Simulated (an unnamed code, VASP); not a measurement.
**Two plane-wave programs on MnS**

INCAR

```
SYSTEM = MnS
  ALGO = Normal
  EDIFF = 1E-7
  ENCUT = 520
  GGA = PS
  ISIF = 2
  ISMEAR = -1
  ISPIN = 2
  LASPH = .TRUE.
  LCHARG = .FALSE.
  LDAU = .TRUE.
  LDAUJ = 0 0
  LDAUL = 2 -1
  LDAUPRINT = 1
  LDAUTYPE = 2
  LDAUU = 6.1 0
  LMAXMIX = 4
  LORBIT = 11
  LREAL = .FALSE.
  LWAVE = .FALSE.
  MAGMOM = 0.14 0.14 0.14 0.14 0 0 0 0
  NBANDS = 52
  NELM = 150
  PREC = Accurate
  SIGMA = 0.03
```

Contents of KPOINTS:

```
k-points
0
G
  6 3 3
  0 0 0
```

POSCAR

```
MnS
1.0
    3.9760013000      0.0000000000      0.0000000000
   -3.9760013000      6.8866362600      0.0000000000
    0.0000000000      0.0000000000      6.4320000000
Mn S
4 4
Direct
    0.3333333300      0.3333333300      0.0000000000
    0.3333333300      0.8333333300      0.0000000000
    0.6666666700      0.1666666700      0.5000000000
    0.6666666700      0.6666666700      0.5000000000
    0.3333333300      0.3333333300      0.3850000000
    0.3333333300      0.8333333300      0.3850000000
    0.6666666700      0.1666666700      0.8850000000
    0.6666666700      0.6666666700      0.8850000000
```

Input for the unnamed code:

```yaml
crystal:
  lattice:
    - [3.9760013, 0.0, 0.0]
    - [-3.9760013, 6.88663626, 0.0]
    - [0.0, 0.0, 6.432]
  atoms:
    - { symbol: Mn, position: [0.33333333, 0.33333333, 0.0], spin: 0.14 }
    - { symbol: Mn, position: [0.33333333, 0.83333333, 0.0], spin: 0.14 }
    - { symbol: Mn, position: [0.66666667, 0.16666667, 0.5], spin: 0.14 }
    - { symbol: Mn, position: [0.66666667, 0.66666667, 0.5], spin: 0.14 }
    - { symbol: S, position: [0.33333333, 0.33333333, 0.385] }
    - { symbol: S, position: [0.33333333, 0.83333333, 0.385] }
    - { symbol: S, position: [0.66666667, 0.16666667, 0.885] }
    - { symbol: S, position: [0.66666667, 0.66666667, 0.885] }
magnetization:
  spin_polarized: true
hamiltonian:
  xc: pbesol
  pseudopotentials: { kind: paw }
  hubbard: { sites: [{ species: Mn, l: d, u_eff: 6.1 }] }
basis:
  ecutwfc: 420
kpoints:
  mp_grid: { grid: [6, 3, 3] }
scf:
  occupations: { method: fermi_dirac, width: 0.03 }
  lower_state_search: "off"
output:
  forces: true
  stress: true
```

Change from the starting cell: parallel moments scaled by 0.03, plain SCF.

Alike in both runs: task single point; functional PBEsol; k mesh 6 × 3 × 3; occupations fermi-dirac, width 0.03 eV; collinear spin; Hubbard terms Mn d U = 6.1 eV.

|  | VASP | unnamed code |
| --- | --- | --- |
| version | VASP 6.6.1 | unnamed code |
| potentials or method | VASP PAW PBE potentials, release 64 (Mn_pv, S) | PAW, plane waves, scalar-relativistic |
| plane-wave cutoff (eV) | 520 | 420 |
| valence electrons in the cell | 76 | 84 |

The unnamed code gave:

```
pressure (GPa)                                                : -2.6
traceless stress, the component that is largest in VASP (GPa) : -1.31
rms of the force components (eV/Å)                            : 0.255
net moment per atom (μB)                                      : 0.50
size of the moment on the site where the two differ most (μB) : 0.87
```

Question: Estimate VASP's values.

Answer: Pressure (GPa): -8.1; traceless stress, the component that is largest in VASP (GPa): -1.06; rms of the force components (eV/Å): 0.209; net moment per atom (μB): 0.50; size of the moment on the site where the two differ most (μB): 1.08.

VASP's potentials were made for PBE, not for PBEsol. Site moments also hang on the region over which each program counts them. The programs project onto different local orbitals, so the same U acts differently, and such runs can settle in different states. Atom by atom the forces differ by 0.428 eV/Å (rms over components). VASP's potentials hold 76 valence electrons a cell and the unnamed code's 84, so a difference there can come from the potentials and not from the codes.
